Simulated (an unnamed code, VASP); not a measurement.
**C in VASP and in the unnamed code**

File INCAR:

```
PREC = Accurate ; ENCUT = 520
EDIFF = 1E-7 ; ISMEAR = 0
SIGMA = 0.03 ; LREAL = False
LASPH = True ; NELM = 100
ALGO = Normal ; ISIF = 2
LWAVE = False ; LCHARG = False
GGA = PE ; IVDW = 12
NBANDS = 11
```

File KPOINTS:

```
regular mesh
0
Gamma
  18 18 18
```

Contents of POSCAR:

```
C
1.0
    0.0000000000      2.3433144373      3.1101929954
    1.1284055004      0.0000000000      3.1101929954
    1.1284055004      2.3433144373      0.0000000000
C
2
Direct
    0.1666966007      0.8333033993      0.1666966007
    0.8333033993      0.1666966007      0.8333033993
```

Input for the unnamed code:

```yaml
crystal:
  lattice:
    - [0.0, 2.3433144373, 3.1101929954]
    - [1.1284055004, 0.0, 3.1101929954]
    - [1.1284055004, 2.3433144373, 0.0]
  atoms:
    - { symbol: C, position: [0.1666966007, 0.8333033993, 0.1666966007] }
    - { symbol: C, position: [0.8333033993, 0.1666966007, 0.8333033993] }
basis:
  ecutwfc: 520.0
kpoints:
  mp_grid: { grid: [18, 18, 18] }
hamiltonian:
  xc: pbe
  pseudopotentials: { kind: paw, paw: { folder: soft_1 } }
  dispersion: d3bj
scf:
  occupations: { method: gaussian, width: 0.03 }
output:
  forces: true
  stress: true
  eigenvalues: true
  write_density: true
  write_potential: true
  elf: true
  volumetric_format: npy
```

Change from the starting cell: volume 8.224 Å^3 an atom, stretch along b over the lengths across it, relative to the relaxed cell 1.1996.

Alike in both runs: task single point; functional PBE; dispersion D3(BJ); k mesh 18 × 18 × 18; occupations gaussian, width 0.03 eV; no spin polarisation.

```csv
,VASP,unnamed code
version,VASP 6.6.1,unnamed code
potentials or method,"VASP PAW PBE potentials, release 64 (C)","scalar-relativistic, plane waves, PAW"
plane-wave cutoff (eV),520,520
valence electrons in the cell,8,8
```

```tsv
	VASP	unnamed code	unnamed code less VASP
gap on the k mesh at the Fermi level (eV)	0.13	0.13	+0.005
least direct gap on the mesh (eV)	0.13	0.13	+0.006
pressure (GPa)	9.2	8.7	-0.46
traceless stress, the component that is largest in VASP (GPa)	91.13	90.59	-0.541
rms of the force components (eV/Å)	0.572	0.547	-0.0249
```

Atom by atom the forces differ by 0.025 eV/Å (rms over components).

How long it took:

|  | VASP | unnamed code |
| --- | --- | --- |
| wall time | not given | 5 s |
| run on | 1 core | 1 thread |
| processor | AMD EPYC 7R13 (Zen 3) | AMD EPYC 9R45 (Zen 5) |
| launch command | `mpirun -np 1 vasp_std > vasp.out` | `dft run input.yaml --threads 1 --pin off --max-ram 2048MiB --backend cpu --events-out ev --progress --plain --runs-dir out` |

Each run was timed once on a shared host, so it is rough. A time includes anything else that the run computed. The unnamed code was a development build.
